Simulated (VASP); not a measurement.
# Li (Im-3m) in VASP: single point with r2SCAN

Aim: the single point of Li with r2SCAN.

All numbers are computed with VASP 6.6.1; they aren't measurements. Logs are shortened: lines on timing, memory, paths and dates and some standing lists are left out, and cuts for length are marked.

## (1) The cell of the first run

The structure is cubic, space group Im-3m (No. 229). The conventional cell has a = 3.477 Å, b = 3.477 Å, c = 3.477 Å, α = 90.00°, β = 90.00°, γ = 90.00°. Within 4.0 Å of Li (site symmetry m-3m) lie 14 Li at 3.01 to 3.48 Å.

## (2) Single point, r2SCAN (21.01 Å³/atom)

File POSCAR:

```
Li
1.0
   -1.7383950509      1.7383950509      1.7383950509
    1.7383950509     -1.7383950509      1.7383950509
    1.7383950509      1.7383950509     -1.7383950509
Li
1
Direct
    0.0000000000      0.0000000000      0.0000000000
```

File INCAR.step1:

```
SYSTEM = Li
PREC = Accurate ; ENCUT = 830
ISMEAR = 0 ; SIGMA = 0.05
LREAL = .False. ; LASPH = .True.
NELM = 120 ; NBANDS = 8
GGA = PE ; ALGO = Normal
EDIFF = 1E-5 ; LWAVE = .True.
LCHARG = .False. ; GGA_COMPAT = .False.
```

File INCAR.step2:

```
SYSTEM = Li
PREC = Accurate ; ENCUT = 830
EDIFF = 1E-6 ; ISMEAR = 0
SIGMA = 0.05 ; LREAL = .False.
LASPH = .True. ; NELM = 120
ALGO = Normal ; ISIF = 2
LWAVE = .False. ; LCHARG = .True.
METAGGA = R2SCAN ; LMIXTAU = .True.
LELF = .True. ; LVHAR = .True.
NBANDS = 8 ; ISTART = 1
GGA_COMPAT = .False.
```

File KPOINTS:

```
Automatic mesh
0
Gamma
  18 18 18
  0 0 0
```

Potentials or basis: VASP PAW PBE potentials, release 64 (Li_sv).

Launch:

```console
> cat potpaw_PBE.64/Li_sv/POTCAR > POTCAR
> cp INCAR.step1 INCAR
> mpirun -np 1 vasp_std > vasp.out
> cp INCAR.step2 INCAR
> mpirun -np 1 vasp_std > vasp.out
```

OUTCAR:

```text
SYSTEM = Li
   PREC = Accurate
   ENCUT = 830
   EDIFF = 1E-6
   ISMEAR = 0
   LREAL = .False.
   LASPH = .True.
   NELM = 120
   ISIF = 2
   METAGGA = R2SCAN
   ISTART = 1

 ion  position               nearest neighbor table
   1  0.000  0.000  0.000-

  LATTYP: Found a body centered cubic cell.
 ALAT       =     3.4767901018

  Lattice vectors:

 A1 = (  -1.7383950509,   1.7383950509,   1.7383950509)
 A2 = (   1.7383950509,  -1.7383950509,   1.7383950509)
 A3 = (   1.7383950509,   1.7383950509,  -1.7383950509)

Analysis of symmetry for initial positions (statically):
=====================================================================
 Subroutine PRICEL returns:
 Original cell was already a primitive cell.

 Routine SETGRP: Setting up the symmetry group for a
 body centered cubic supercell.

 Subroutine GETGRP returns: Found 48 space group operations
 (whereof 48 operations were pure point group operations)
 out of a pool of 48 trial point group operations.

The static configuration has the point symmetry O_h .

Analysis of symmetry for dynamics (positions and initial velocities):
=====================================================================
 Subroutine PRICEL returns:
 Original cell was already a primitive cell.

 Routine SETGRP: Setting up the symmetry group for a
 body centered cubic supercell.

 Subroutine GETGRP returns: Found 48 space group operations
 (whereof 48 operations were pure point group operations)
 out of a pool of 48 trial point group operations.

The dynamic configuration has the point symmetry O_h .

 Subroutine INISYM returns: Found 48 space group operations
 (whereof 48 operations are pure point group operations),
 and found     1 'primitive' translations

----------------------------------------------------------------------------------------

                                     Primitive cell

  volume of cell :      21.0138

  direct lattice vectors                    reciprocal lattice vectors
    -1.738395051  1.738395051  1.738395051     0.000000000  0.287621620  0.287621620
     1.738395051 -1.738395051  1.738395051     0.287621620  0.000000000  0.287621620
     1.738395051  1.738395051 -1.738395051     0.287621620  0.287621620  0.000000000

  length of vectors
     3.010988552  3.010988552  3.010988552     0.406758395  0.406758395  0.406758395

  position of ions in fractional coordinates (direct lattice)
     0.000000000  0.000000000  0.000000000

  ion indices of the primitive-cell ions
   primitive index   ion index
                 1           1

----------------------------------------------------------------------------------------

 KPOINTS: Automatic mesh

Automatic generation of k-mesh.
 Grid dimensions read from file:
 generate k-points for:   18   18   18

 Generating k-lattice:

  Cartesian coordinates                     Fractional coordinates (reciprocal lattice)
     0.000000000  0.015978979  0.015978979     0.055555556  0.000000000  0.000000000
     0.015978979  0.000000000  0.015978979     0.000000000  0.055555556  0.000000000
     0.015978979  0.015978979  0.000000000     0.000000000  0.000000000  0.055555556

  Length of vectors
     0.022597689  0.022597689  0.022597689

  Shift w.r.t. Gamma in fractional coordinates (k-lattice)
     0.000000000  0.000000000  0.000000000

 Subroutine IBZKPT returns following result:
 ===========================================

 Found    195 irreducible k-points:

 Following reciprocal coordinates:
            Coordinates               Weight
  0.000000  0.000000  0.000000      1.000000
  0.055556  0.000000  0.000000     12.000000
  0.111111  0.000000  0.000000     12.000000
  0.166667  0.000000  0.000000     12.000000
  0.222222  0.000000  0.000000     12.000000
  0.277778  0.000000  0.000000     12.000000
[... 16 lines left out ...]
  0.333333  0.111111  0.000000     48.000000
  0.388889  0.111111  0.000000     48.000000
 [... further k-points ...]
   k-points           NKPTS =    195   k-points in BZ     NKDIM =    195   number of bands    NBANDS=      8
   number of dos      NEDOS =    301   number of ions     NIONS =      1
   total plane-waves  NPLWV =  21952
   dimension x,y,z NGX =    28 NGY =   28 NGZ =   28
   dimension x,y,z NGXF=    56 NGYF=   56 NGZF=   56
   ions per type =               1
   NGX,Y,Z   is equivalent  to a cutoff of  15.46, 15.46, 15.46 a.u.
   NGXF,Y,Z  is equivalent  to a cutoff of  30.92, 30.92, 30.92 a.u.
 SYSTEM =  Li
   PREC   = accura    normal or accurate (medium, high low for compatibility)
   ISTART =      1    job   : 0-new  1-cont  2-samecut
   ICHARG =      0    charge: 1-file 2-atom 10-const
   ISPIN  =      1    spin polarized calculation?
   LNONCOLLINEAR =      F non collinear calculations
   LSORBIT =      F    spin-orbit coupling
   LASPH  =      T    aspherical Exc in radial PAW
   ENCUT  =  830.0 eV  61.00 Ry    7.81 a.u.   7.07  7.07  7.07*2*pi/ulx,y,z
   NELM   =    120;   NELMIN=  2; NELMDL=  0     # of ELM steps
   EDIFF  = 0.1E-05   stopping-criterion for ELM
   LREAL  =      F    real-space projection
   EDIFFG = 0.1E-04   stopping-criterion for IOM
   NSW    =      0    number of steps for IOM
   IBRION =     -1    ionic relax: 0-MD 1-quasi-New 2-CG
   NFREE  =      0    steps in history (QN), initial steepest desc. (CG)
   ISIF   =      2    stress and relaxation
   ISYM   =      2    0-nonsym 1-usesym 2-fastsym
   POTIM  = 0.5000    time-step for ionic-motion
   TEBEG  =    0.0;   TEEND  =   0.0 temperature during run
   PSTRESS=    0.0 pullay stress
   NELECT =       3.0000    total number of electrons
   NUPDOWN=      -1.0000    fix difference up-down
   EMIN   =  10.00;   EMAX   =-10.00  energy-range for DOS
   EFERMI =   0.00;   METHOD = LEGACY
   ISMEAR =     0;   SIGMA  =   0.05  broadening in eV -4-tet -1-fermi 0-gaus
   EFERMI_NEDOS =   21; number of points for ismear=-14 and -15
   IALGO  =     38    algorithm
   IMIX   =      4    mixing-type and parameters
     AMIX     =   0.40;   BMIX     =  1.00
     AMIX_MAG =   1.60;   BMIX_MAG =  1.00
  volume/ion in A,a.u.               =      21.01       141.81
  Fermi-wavevector in a.u.,A,eV,Ry     =   0.855618  1.616884  9.960592  0.732083
  Thomas-Fermi vector in A             =   1.972395
   LORBIT       =      0    0 simple, 1 ext, 2 COOP (PROOUT), +10 PAW based schemes
   METAGGA = R2SCAN    functional components
   LHFCALC =     F    Hartree Fock is set to
   AEXX    =    0.0000 exact exchange contribution
   IVDW    =     0    specifies the selected vdW correction
   LEPSILON=     F    determine dielectric tensor
   LRPA    =     F    only Hartree local field effects (RPA)
 non-spin polarized calculation
 Gauss-broadening in eV      SIGMA  =   0.05
  energy-cutoff  :      830.00
  volume of cell :       21.01
 maximum number of plane-waves:      1160
   NGX = 15   NGY = 15   NGZ = 15

 number of electron       3.0000002 magnetization

 Free energy of the ion-electron system (eV)
  ---------------------------------------------------
  ext. energy  EPLUGINS =         0.00000000
  ---------------------------------------------------
  free energy    TOTEN  =        -2.38355144 eV

  energy without entropy =       -2.38293260  energy(sigma->0) =       -2.38324202

 E-fermi :   0.5404     XC(G=0):  -7.3542

 val. band max:        0.5197580663   @ k =  -0.4444   0.4444   0.0556
 cond. band min:       0.5657138318   @ k =   0.3333   0.1667   0.0000
 fundamental gap:      0.0459557655
 Fermi energy:         0.5403892416

 k-point     1 :       0.0000    0.0000    0.0000
  band No.  band energies     occupation
      1     -47.5886      2.00000
      2      -3.2969      2.00000
      3      16.4344      0.00000
      4      16.4344      0.00000
      5      16.4344      0.00000
      6      20.6250      0.00000
      7      20.6250      0.00000
      8      20.6250      0.00000

 k-point     2 :       0.0556    0.0000    0.0000
  band No.  band energies     occupation
      1     -47.5880      2.00000
      2      -3.2338      2.00000
      3      15.9345      0.00000
      4      16.0577      0.00000
      5      16.3080      0.00000
      6      19.7674      0.00000
      7      19.8155      0.00000
      8      21.1490      0.00000

 k-point     3 :       0.1111    0.0000    0.0000
  band No.  band energies     occupation
      1     -47.5865      2.00000
      2      -3.0449      2.00000
      3      14.5118      0.00000
      4      15.2609      0.00000
      5      15.9468      0.00000
      6      18.6680      0.00000
      7      18.8219      0.00000
      8      20.7492      0.00000

 k-point     4 :       0.1667    0.0000    0.0000
  band No.  band energies     occupation
      1     -47.5841      2.00000
      2      -2.7301      2.00000
      3      12.6318      0.00000
      4      14.4031      0.00000
      5      15.4249      0.00000
      6      17.6248      0.00000
      7      18.3933      0.00000
      8      20.7435      0.00000

 k-point     5 :       0.2222    0.0000    0.0000
  band No.  band energies     occupation
      1     -47.5812      2.00000
      2      -2.2899      2.00000
      3      10.6888      0.00000
      4      13.6178      0.00000
      5      14.8508      0.00000
      6      16.7302      0.00000
      7      18.2275      0.00000
      8      21.0569      0.00000
[... 177 lines left out ...]
 k-point    22 :       0.2778    0.1111    0.0000
  band No.  band energies     occupation
      1     -47.5745      2.00000
      2      -0.8562      2.00000
      3       7.2019      0.00000
      4      10.9325      0.00000
      5      12.8543      0.00000
      6      17.5752      0.00000
      7      18.7283      0.00000
      8      22.2873      0.00000

 k-point    23 :       0.3333    0.1111    0.0000
  band No.  band energies     occupation
      1     -47.5723      2.00000
      2      -0.0892      2.00000
      3       5.6997      0.00000
      4      10.5661      0.00000
      5      12.5053      0.00000
      6      17.2935      0.00000
      7      18.9538      0.00000
      8      22.9955      0.00000

 k-point    24 :       0.3889    0.1111    0.0000
  band No.  band energies     occupation
      1     -47.5708      2.00000
      2       0.6688      0.00028
      3       4.4965      0.00000
      4      10.3450      0.00000
      5      12.2927      0.00000
      6      17.1126      0.00000
      7      19.1437      0.00000
      8      23.7768      0.00000

 [... further k-points ...]

------------------------ aborting loop because EDIFF is reached ----------------------------------------

  FORCE on cell =-STRESS in cart. coord.  units (eV):
  Direction    XX          YY          ZZ          XY          YZ          ZX
  --------------------------------------------------------------------------------------
  -------------------------------------------------------------------------------------
  Total       -0.0143816     -0.0143816     -0.0143816      0.0000000     -0.0000000      0.0000000
  in kB       -1.0965056     -1.0965056     -1.0965056      0.0000000     -0.0000000      0.0000000
  external PRESSURE =      -1.0965056 kB  Pullay stress =       0.0000000 kB

 VOLUME and BASIS-vectors are now :
 -----------------------------------------------------------------------------
  energy-cutoff  :      830.00
  volume of cell :       21.01
      direct lattice vectors                 reciprocal lattice vectors
    -1.738395051  1.738395051  1.738395051     0.000000000  0.287621620  0.287621620
     1.738395051 -1.738395051  1.738395051     0.287621620  0.000000000  0.287621620
     1.738395051  1.738395051 -1.738395051     0.287621620  0.287621620  0.000000000

 POSITION                                       TOTAL-FORCE (eV/Angst)
 -----------------------------------------------------------------------------------
      0.00000      0.00000      0.00000         0.000000      0.000000      0.000000
 -----------------------------------------------------------------------------------
    total drift:                               -0.000000     -0.000000     -0.000000

  FREE ENERGIE OF THE ION-ELECTRON SYSTEM (eV)
  ---------------------------------------------------
  free  energy   TOTEN  =        -2.3835514403 eV

  energy  without entropy=       -2.3829326000  energy(sigma->0) =       -2.38324202
```

Run time: 4.2 min. Hardware: 1 thread of Intel Xeon 8481C, shared host; peak memory 0.19 GiB.

Results:

```
Free energy            : -2.3836 eV
Pressure               : -0.1 GPa
Band gap on the k mesh : zero (an odd number of electrons rules out a gap without spin polarisation)
```

Levels at points of the mesh, in eV from the Fermi level:
```csv
k point,band 1,band 2,band 3,band 4
"(0.00, 0.00, 0.00)",-48.13,-3.84,15.89,15.89
"(0.50, 0.00, 0.00)",-48.11,0.28,3.37,11.20
"(0.50, 0.50, 0.50)",-48.10,5.93,5.93,5.93
```

Caveat: the PAW data sets were made with another functional, which shifts forces and pressure a little.

The gap in the log of VASP goes by the Fermi energy; the results here count the filled bands.